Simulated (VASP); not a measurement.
# Pb (Pm-3m) in VASP: settings compared

Pb is run at these levels: PBE+D4, PBE; tasks: single point.

Program: VASP 6.6.1. These are calculated values, not measurements. Logs are shortened: lines on timing, memory, paths and dates and some standing lists are left out, and cuts for length are marked.

### 1 The cell of the first run

Symmetry: Pm-3m, No. 221, cubic system. The conventional cell has a = 3.283 Å, b = 3.283 Å, c = 3.283 Å, α = 90.00°, β = 90.00°, γ = 90.00°. Pb (site symmetry m-3m) has 6 Pb at 3.28 Å within 4.3 Å.

This isn't the form of Pb at room conditions, which is fcc.

### 2 Single point, PBE+D4

The input, INCAR:

```
SYSTEM = Pb
PREC = Accurate
ENCUT = 500
EDIFF = 1E-6
ISMEAR = -1
SIGMA = 0.08
LREAL = .False.
LASPH = .True.
NELM = 120
ALGO = Normal
ISIF = 2
LWAVE = .False.
LCHARG = .True.
GGA = PE
IVDW = 13
LELF = .True.
LVHAR = .True.
NBANDS = 13
GGA_COMPAT = .False.
```

The input, KPOINTS:

```
Automatic mesh
0
Gamma
  11 11 11
  0 0 0
```

The input, POSCAR:

```
Pb
1.0
    3.2832339051      0.0000000000      0.0000000000
    0.0000000000      3.2832339051      0.0000000000
    0.0000000000      0.0000000000      3.2832339051
Pb
1
Direct
    0.0000000000      0.0000000000      0.0000000000
```

Potentials or basis: VASP PAW PBE potentials, release 64 (Pb_d).

Started as:

```bash
> cat potpaw_PBE.64/Pb_d/POTCAR > POTCAR
> mpirun -np 1 vasp_std > vasp.out
```

OUTCAR:

```text
SYSTEM = Pb
   PREC = Accurate
   ENCUT = 500
   EDIFF = 1E-6
   ISMEAR = -1
   LREAL = .False.
   LASPH = .True.
   NELM = 120
   ISIF = 2
   GGA = PE
   IVDW = 13

 ion  position               nearest neighbor table
   1  0.000  0.000  0.000-

  LATTYP: Found a simple cubic cell.
 ALAT       =     3.2832339051

  Lattice vectors:

 A1 = (   3.2832339051,   0.0000000000,   0.0000000000)
 A2 = (   0.0000000000,   3.2832339051,   0.0000000000)
 A3 = (   0.0000000000,   0.0000000000,   3.2832339051)

Analysis of symmetry for initial positions (statically):
=====================================================================
 Subroutine PRICEL returns:
 Original cell was already a primitive cell.

 Routine SETGRP: Setting up the symmetry group for a
 simple cubic supercell.

 Subroutine GETGRP returns: Found 48 space group operations
 (whereof 48 operations were pure point group operations)
 out of a pool of 48 trial point group operations.

The static configuration has the point symmetry O_h .

Analysis of symmetry for dynamics (positions and initial velocities):
=====================================================================
 Subroutine PRICEL returns:
 Original cell was already a primitive cell.

 Routine SETGRP: Setting up the symmetry group for a
 simple cubic supercell.

 Subroutine GETGRP returns: Found 48 space group operations
 (whereof 48 operations were pure point group operations)
 out of a pool of 48 trial point group operations.

The dynamic configuration has the point symmetry O_h .

 Subroutine INISYM returns: Found 48 space group operations
 (whereof 48 operations are pure point group operations),
 and found     1 'primitive' translations

----------------------------------------------------------------------------------------

                                     Primitive cell

  volume of cell :      35.3920

  direct lattice vectors                    reciprocal lattice vectors
     3.283233905  0.000000000  0.000000000     0.304577751  0.000000000  0.000000000
     0.000000000  3.283233905  0.000000000     0.000000000  0.304577751  0.000000000
     0.000000000  0.000000000  3.283233905     0.000000000  0.000000000  0.304577751

  length of vectors
     3.283233905  3.283233905  3.283233905     0.304577751  0.304577751  0.304577751

  position of ions in fractional coordinates (direct lattice)
     0.000000000  0.000000000  0.000000000

  ion indices of the primitive-cell ions
   primitive index   ion index
                 1           1

----------------------------------------------------------------------------------------

 KPOINTS: Automatic mesh

Automatic generation of k-mesh.
 Grid dimensions read from file:
 generate k-points for:   11   11   11

 Generating k-lattice:

  Cartesian coordinates                     Fractional coordinates (reciprocal lattice)
     0.027688886  0.000000000  0.000000000     0.090909091  0.000000000  0.000000000
     0.000000000  0.027688886  0.000000000     0.000000000  0.090909091  0.000000000
     0.000000000  0.000000000  0.027688886     0.000000000  0.000000000  0.090909091

  Length of vectors
     0.027688886  0.027688886  0.027688886

  Shift w.r.t. Gamma in fractional coordinates (k-lattice)
     0.000000000  0.000000000  0.000000000

 Subroutine IBZKPT returns following result:
 ===========================================

 Found     56 irreducible k-points:

 Following reciprocal coordinates:
            Coordinates               Weight
  0.000000  0.000000  0.000000      1.000000
  0.090909  0.000000  0.000000      6.000000
  0.181818  0.000000  0.000000      6.000000
  0.272727  0.000000  0.000000      6.000000
  0.363636  0.000000  0.000000      6.000000
  0.454545  0.000000  0.000000      6.000000
[... 16 lines left out ...]
  0.181818  0.090909  0.090909     24.000000
  0.272727  0.090909  0.090909     24.000000
 [... further k-points ...]
   k-points           NKPTS =     56   k-points in BZ     NKDIM =     56   number of bands    NBANDS=     13
   number of dos      NEDOS =    301   number of ions     NIONS =      1
   total plane-waves  NPLWV =  13824
   dimension x,y,z NGX =    24 NGY =   24 NGZ =   24
   dimension x,y,z NGXF=    48 NGYF=   48 NGZF=   48
   ions per type =               1
   NGX,Y,Z   is equivalent  to a cutoff of  12.15, 12.15, 12.15 a.u.
   NGXF,Y,Z  is equivalent  to a cutoff of  24.30, 24.30, 24.30 a.u.
 SYSTEM =  Pb
   PREC   = accura    normal or accurate (medium, high low for compatibility)
   ISTART =      0    job   : 0-new  1-cont  2-samecut
   ICHARG =      2    charge: 1-file 2-atom 10-const
   ISPIN  =      1    spin polarized calculation?
   LNONCOLLINEAR =      F non collinear calculations
   LSORBIT =      F    spin-orbit coupling
   LASPH  =      T    aspherical Exc in radial PAW
   ENCUT  =  500.0 eV  36.75 Ry    6.06 a.u.   5.99  5.99  5.99*2*pi/ulx,y,z
   NELM   =    120;   NELMIN=  2; NELMDL= -5     # of ELM steps
   EDIFF  = 0.1E-05   stopping-criterion for ELM
   LREAL  =      F    real-space projection
   EDIFFG = 0.1E-04   stopping-criterion for IOM
   NSW    =      0    number of steps for IOM
   IBRION =     -1    ionic relax: 0-MD 1-quasi-New 2-CG
   NFREE  =      0    steps in history (QN), initial steepest desc. (CG)
   ISIF   =      2    stress and relaxation
   ISYM   =      2    0-nonsym 1-usesym 2-fastsym
   POTIM  = 0.5000    time-step for ionic-motion
   TEBEG  =    0.0;   TEEND  =   0.0 temperature during run
   PSTRESS=    0.0 pullay stress
   NELECT =      14.0000    total number of electrons
   NUPDOWN=      -1.0000    fix difference up-down
   EMIN   =  10.00;   EMAX   =-10.00  energy-range for DOS
   EFERMI =   0.00;   METHOD = LEGACY
   ISMEAR =    -1;   SIGMA  =   0.08  broadening in eV -4-tet -1-fermi 0-gaus
   EFERMI_NEDOS =   21; number of points for ismear=-14 and -15
   IALGO  =     38    algorithm
   IMIX   =      4    mixing-type and parameters
     AMIX     =   0.40;   BMIX     =  1.00
     AMIX_MAG =   1.60;   BMIX_MAG =  1.00
  volume/ion in A,a.u.               =      35.39       238.84
  Fermi-wavevector in a.u.,A,eV,Ry     =   1.201754  2.270986 19.649716  1.444213
  Thomas-Fermi vector in A             =   2.337554
   LORBIT       =      0    0 simple, 1 ext, 2 COOP (PROOUT), +10 PAW based schemes
   GGA     = PE    functional components
   LHFCALC =     F    Hartree Fock is set to
   AEXX    =    0.0000 exact exchange contribution
   IVDW    =    13    specifies the selected vdW correction
   LEPSILON=     F    determine dielectric tensor
   LRPA    =     F    only Hartree local field effects (RPA)
 non-spin polarized calculation
  energy-cutoff  :      500.00
  volume of cell :       35.39
 maximum number of plane-waves:       913
 NGX is ok and might be reduce to    24
   NGX = 11   NGY = 11   NGZ = 11

 number of electron      13.9999991 magnetization

 Free energy of the ion-electron system (eV)
  ---------------------------------------------------
  ext. energy  EPLUGINS =         0.00000000
  ---------------------------------------------------
  free energy    TOTEN  =        -3.37433655 eV

  energy without entropy =       -3.35775409  energy(sigma->0) =       -3.36604532

 E-fermi :   5.3891     XC(G=0):  -9.3591

 val. band max:        5.3649018748   @ k =   0.4545   0.4545   0.3636
 cond. band min:       5.4081134973   @ k =   0.4545   0.3636   0.1818
 fundamental gap:      0.0432116225
 Fermi energy:         5.3891416283

 k-point     1 :       0.0000    0.0000    0.0000
  band No.  band energies     occupation
      1     -11.7054      2.00000
      2     -11.7054      2.00000
      3     -11.2041      2.00000
      4     -11.2041      2.00000
      5     -11.2041      2.00000
      6      -5.4918      2.00000
      7      10.1841      0.00000
      8      10.1841      0.00000
      9      10.1841      0.00000
     10      12.9217      0.00000
     11      14.4843      0.00000
     12      14.4843      0.00000
     13      23.1498      0.00000

 k-point     2 :       0.0909    0.0000    0.0000
  band No.  band energies     occupation
      1     -11.7034      2.00000
      2     -11.6749      2.00000
      3     -11.2149      2.00000
      4     -11.2149      2.00000
      5     -11.2033      2.00000
      6      -5.3825      2.00000
      7       8.8176      0.00000
      8      10.3102      0.00000
      9      10.3102      0.00000
     10      13.3905      0.00000
     11      14.5539      0.00000
     12      15.6410      0.00000
     13      22.3965      0.00000

 k-point     3 :       0.1818    0.0000    0.0000
  band No.  band energies     occupation
      1     -11.6979      2.00000
      2     -11.5935      2.00000
      3     -11.2435      2.00000
      4     -11.2435      2.00000
      5     -11.2009      2.00000
      6      -5.0577      2.00000
      7       6.6724      0.00000
      8      10.6718      0.00000
      9      10.6718      0.00000
     10      13.7736      0.00000
     11      14.7638      0.00000
     12      18.1833      0.00000
     13      21.0067      0.00000
[... 305 lines left out ...]
 k-point    23 :       0.1818    0.0909    0.0909
  band No.  band energies     occupation
      1     -11.6509      2.00000
      2     -11.5731      2.00000
      3     -11.2554      2.00000
      4     -11.2539      2.00000
      5     -11.2224      2.00000
      6      -4.8412      2.00000
      7       6.9039      0.00000
      8       9.3199      0.00000
      9       9.5371      0.00000
     10      15.5259      0.00000
     11      16.1311      0.00000
     12      18.2185      0.00000
     13      19.6607      0.00000

 k-point    24 :       0.2727    0.0909    0.0909
  band No.  band energies     occupation
      1     -11.6439      2.00000
      2     -11.4654      2.00000
      3     -11.2940      2.00000
      4     -11.2920      2.00000
      5     -11.2191      2.00000
      6      -4.3231      2.00000
      7       4.8712      1.99692
      8       9.8535      0.00000
      9      10.0693      0.00000
     10      15.7634      0.00000
     11      16.2629      0.00000
     12      18.2548      0.00000
     13      18.4095      0.00000

 [... further k-points ...]

------------------------ aborting loop because EDIFF is reached ----------------------------------------

  DFT-D4 for vdW energy calculation

  Edisp (eV):   -0.37749

  FORCE on cell =-STRESS in cart. coord.  units (eV):
  Direction    XX          YY          ZZ          XY          YZ          ZX
  --------------------------------------------------------------------------------------
  -------------------------------------------------------------------------------------
  Total      -0.56631    -0.56631    -0.56631     0.00000     0.00000     0.00000
  in kB     -25.63669   -25.63669   -25.63669     0.00000     0.00000     0.00000
  external pressure =      -25.64 kB  Pullay stress =        0.00 kB

 VOLUME and BASIS-vectors are now :
 -----------------------------------------------------------------------------
  energy-cutoff  :      500.00
  volume of cell :       35.39
      direct lattice vectors                 reciprocal lattice vectors
     3.283233905  0.000000000  0.000000000     0.304577751  0.000000000  0.000000000
     0.000000000  3.283233905  0.000000000     0.000000000  0.304577751  0.000000000
     0.000000000  0.000000000  3.283233905     0.000000000  0.000000000  0.304577751

 POSITION                                       TOTAL-FORCE (eV/Angst)
 -----------------------------------------------------------------------------------
      0.00000      0.00000      0.00000         0.000000      0.000000      0.000000
 -----------------------------------------------------------------------------------
    total drift:                                0.000000     -0.000000      0.000000

  FREE ENERGIE OF THE ION-ELECTRON SYSTEM (eV)
  ---------------------------------------------------
  free  energy   TOTEN  =        -3.7518256275 eV

  energy  without entropy=       -3.7352431678  energy(sigma->0) =       -3.74353440
```

Wall time 9 s (1 thread of Intel Xeon 8481C, shared host); peak memory 0.15 GiB.

What came out:

```
Free energy                : -3.7518 eV
Pressure                   : -2.6 GPa
Band gap on the k mesh     : zero (bands 7 and 8 overlap by 6.32 eV)
Dispersion energy per atom : -0.377 eV
```

Caveat: spin-orbit coupling is left out, which moves the levels of the heavy elements.

### 3 Single point, PBE

This run uses another cell than the first one, of 34.53 Å³/atom.

The input, INCAR:

```
SYSTEM = Pb
ALGO = Normal
EDIFF = 1E-6
ENCUT = 500
GGA = PE
GGA_COMPAT = .False.
ISIF = 2
ISMEAR = -1
LASPH = .True.
LCHARG = .False.
LREAL = .False.
LWAVE = .False.
NBANDS = 13
NELM = 120
PREC = Accurate
SIGMA = 0.08
```

The input, KPOINTS:

```
k-points
0
Gamma
  11 11 11
  0 0 0
```

The input, POSCAR:

```
Pb
1.0
    3.2563209413      0.0000000000      0.0000000000
    0.0000000000      3.2563209413      0.0000000000
    0.0000000000      0.0000000000      3.2563209413
Pb
1
Direct
    0.0000000000      0.0000000000      0.0000000000
```

Potentials or basis: VASP PAW PBE potentials, release 64 (Pb_d).

Started as:

```bash
> cat potpaw_PBE.64/Pb_d/POTCAR > POTCAR
> mpirun -np 1 vasp_std > vasp.out
```

It took 8.6 s on 1 thread of Intel Xeon 8481C, shared host; peak memory 0.15 GiB.

The run converged. Its results:

| Item | Value |
| --- | --- |
| Free energy | -3.3767 eV |
| Pressure | -0.1 GPa |
| Band gap on the k mesh | zero (bands 7 and 8 overlap by 6.46 eV) |

Levels at points of the mesh, in eV from the Fermi level:
```
           k point  band 4  band 5  band 6  band 7  band 8  band 9  band 10  band 11
(0.00, 0.00, 0.00)  -16.59  -16.59  -11.02    4.89    4.89    4.89     7.70     9.22
```

Caveat: spin-orbit coupling is left out, which moves the levels of the heavy elements.

The gap in the log of VASP goes by the Fermi energy; the results here count the filled bands.